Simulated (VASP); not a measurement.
Wanted: the native input for a VASP 6.6.1 run.

```yaml
Task: single point
Functional: PBE
Potentials_or_basis: VASP PAW PBE potentials, release 64 (Hf_pv, N, O)
Cutoff: 600 eV
k_mesh: 6 × 6 × 2
Occupations: gaussian, width 0.1 eV
Spin: no spin polarisation
Dipole_correction: no
Further_INCAR_settings: ALGO = Normal; EDIFF = 1e-06; NBANDS = 37
```

The structure of Hf4N2O lies in POSCAR:

```
Hf4N2O
1.0
    3.1829152565      0.0000000000      0.0000000000
   -1.5914576283      2.7564854703      0.0000000000
    0.0000000000      0.0000000000     10.7821540192
Hf N O
4 2 1
Direct
    0.6666666667      0.3333333333      0.8631127665
    0.6666666667      0.3333333333      0.3805035487
    0.3333333333      0.6666666667      0.1368872335
    0.3333333333      0.6666666667      0.6194964513
    0.0000000000      0.0000000000      0.7430182437
    0.0000000000      0.0000000000      0.2569817563
    0.0000000000      0.0000000000      0.0000000000
```

This cell differs from its parent crystal: with an interstitial atom.

One way to write it, as run:

INCAR

```
PREC = Accurate
ENCUT = 600
EDIFF = 1E-6
ISMEAR = 0
SIGMA = 0.1
LREAL = F
LASPH = T
NELM = 120
ALGO = Normal
ISIF = 2
LWAVE = F
LCHARG = F
GGA = PE
NBANDS = 37
GGA_COMPAT = F
```

KPOINTS

```
regular mesh
0
Gamma
  6 6 2
```

Potentials or basis: VASP PAW PBE potentials, release 64 (Hf_pv, N, O).

Run with:

```sh
$ cat potpaw_PBE.64/Hf_pv/POTCAR potpaw_PBE.64/N/POTCAR potpaw_PBE.64/O/POTCAR > POTCAR
$ mpirun -np 1 vasp_std > vasp.out
```

It gave:

```json
{
  "Pressure": "-2.0 GPa",
  "Largest force": "0.140 eV/Å",
  "Band gap on the k mesh": "zero (bands 28 and 29 overlap by 0.76 eV)"
}
```

Caveat: the k points lie up to 0.38 Å⁻¹ apart, too coarse for converged energies and pressures of a metal; the cell differs from its parent crystal (with an interstitial atom); spin-orbit coupling is left out, which moves the levels of the heavy elements.

It took 3.2 min on 1 thread of Intel Xeon 8481C (shared host), peak memory 0.27 GiB.
